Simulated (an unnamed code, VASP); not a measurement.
## One calculation of TiO2, two programs

The input POSCAR:

```
TiO2
1.0
    1.4667648451      0.8468370781      6.8390239066
   -1.4667648451      0.8468370781      6.8390239066
    0.0000000000     -1.6936741564      6.8390239066
Ti O
1 2
Direct
    0.0000000000      0.0000000000      0.0000000000
    0.3795330000      0.3795330000      0.3795330000
    0.6204670000      0.6204670000      0.6204670000
```

INCAR.step1

```
SYSTEM = TiO2
ALGO = Normal
EDIFF = 1E-4
ENCUT = 520
GGA = PE
ISMEAR = -1
LASPH = .True.
LCHARG = .False.
LREAL = .False.
LWAVE = .True.
NBANDS = 19
NELM = 100
PREC = Accurate
SIGMA = 0.05
```

Contents of INCAR.step2:

```
SYSTEM = TiO2
ALGO = Normal
EDIFF = 1E-6
ENCUT = 520
ISIF = 2
ISMEAR = -1
ISTART = 1
LASPH = .True.
LCHARG = .False.
LMIXTAU = .True.
LREAL = .False.
LWAVE = .False.
METAGGA = R2SCAN
NBANDS = 19
NELM = 100
PREC = Accurate
SIGMA = 0.05
```

The input KPOINTS:

```
k-points
0
Gamma
  10 10 10
  0 0 0
```

File input.yaml:

```yaml
crystal:
  lattice:
    - [1.4667648451, 0.8468370781, 6.8390239066]
    - [-1.4667648451, 0.8468370781, 6.8390239066]
    - [0.0, -1.6936741564, 6.8390239066]
  atoms:
    - { symbol: Ti, position: [0.0, 0.0, 0.0] }
    - { symbol: O, position: [0.379533, 0.379533, 0.379533] }
    - { symbol: O, position: [0.620467, 0.620467, 0.620467] }
hamiltonian:
  xc: r2scan
  pseudopotentials: { kind: paw }
kpoints:
  mp_grid: { grid: [10, 10, 10] }
scf:
  occupations: { method: fermi_dirac, width: 0.05 }
output:
  forces: true
  stress: true
  eigenvalues: true
```

Alike in both runs: task single point; functional r2SCAN; k mesh 10 × 10 × 10; occupations fermi-dirac, width 0.05 eV; no spin polarisation.

|  | VASP | unnamed code |
| --- | --- | --- |
| version | VASP 6.6.1 | unnamed code |
| potentials or method | VASP PAW PBE potentials, release 64 (Ti_sv, O) | unnamed-code PAW |
| plane-wave cutoff (eV) | 520 | 500 |
| valence electrons in the cell | 24 | 24 |

|  | VASP | unnamed code | unnamed code less VASP |
| --- | --- | --- | --- |
| gap on the k mesh at the Fermi level (eV) | 3.30 | 3.27 | -0.025 |
| least direct gap on the mesh (eV) | 3.49 | 3.45 | -0.033 |
| pressure (GPa) | 6.4 | 5.5 | -0.94 |
| traceless stress, the component that is largest in VASP (GPa) | -2.85 | -2.32 | +0.524 |
| rms of the force components (eV/Å) | 0.299 | 0.252 | -0.0474 |

VASP's potentials were made for PBE, not for r2SCAN. Atom by atom the forces differ by 0.047 eV/Å (rms over components). With one functional, cell and mesh, what is left measures potentials, basis and numerics.

How long it took:

|  | VASP | unnamed code |
| --- | --- | --- |
| wall time | not given | 11 s |
| run on | 1 core | 1 thread |
| processor | Intel Xeon 6975P-C (Granite Rapids) | Intel Xeon at 2.3 GHz |
| launch command | `mpirun -np 1 vasp_std > vasp.out` | `dft run input.yaml --threads 1 --pin off --max-ram 3584MiB --backend cpu --events-out ev --progress --plain --runs-dir out` |

Each time is that of a single run on a host shared with other jobs, which can slow it. A time includes anything else that the run computed. The unnamed code was a development build. These times show the scale of the cost.
